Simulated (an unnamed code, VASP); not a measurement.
## Two plane-wave programs on RbAgGe

```
Ag Rb Ge
1.0
     3.90487    6.76343    0.00000
    -3.90487    6.76343    0.00000
     0.00000    0.00000    4.61712
Ag Rb Ge
3 3 3
Direct
  0.33330 0.33340 0.50000
  0.66670 0.66660 0.50000
  0.00000 0.00000 0.00000
  0.58450 0.41550 0.00000
  0.41550 0.00000 0.00000
  0.00000 0.58450 0.00000
  0.24710 0.75290 0.50000
  0.75290 0.00000 0.50000
  0.00000 0.24710 0.50000
```

Alike in both runs: task single point; functional HSE06; k mesh 2 × 2 × 2; occupations gaussian, width 0.0314 eV; no spin polarisation.

|  | VASP | unnamed code |
| --- | --- | --- |
| version | VASP 6.6.1 | unnamed code |
| potentials or method | VASP PAW PBE potentials, release 64 (Ag, Rb_sv, Ge_d) | PAW plane waves |
| plane-wave cutoff (eV) | 520 | 420 |
| valence electrons in the cell | 102 | 126 |

The unnamed code gave:

```
pressure (GPa)                                                : -0.2
traceless stress, the component that is largest in VASP (GPa) : 2.05
rms of the force components (eV/Å)                            : 0.530
```

Q: Which values does VASP return?

A: Pressure (GPa): -0.2; traceless stress, the component that is largest in VASP (GPa): 1.93; rms of the force components (eV/Å): 0.530.

Atom by atom the forces differ by 0.001 eV/Å (rms over components). VASP's potentials hold 102 valence electrons a cell and the unnamed code's 126, so a difference there can come from the potentials and not from the codes. The unnamed code's warnings: filled band counts differ across k points, stress exchange threshold loose, stress scf threshold loose, structure snapped to symmetry.

The k mesh is coarse, so the values compare programs but aren't converged.
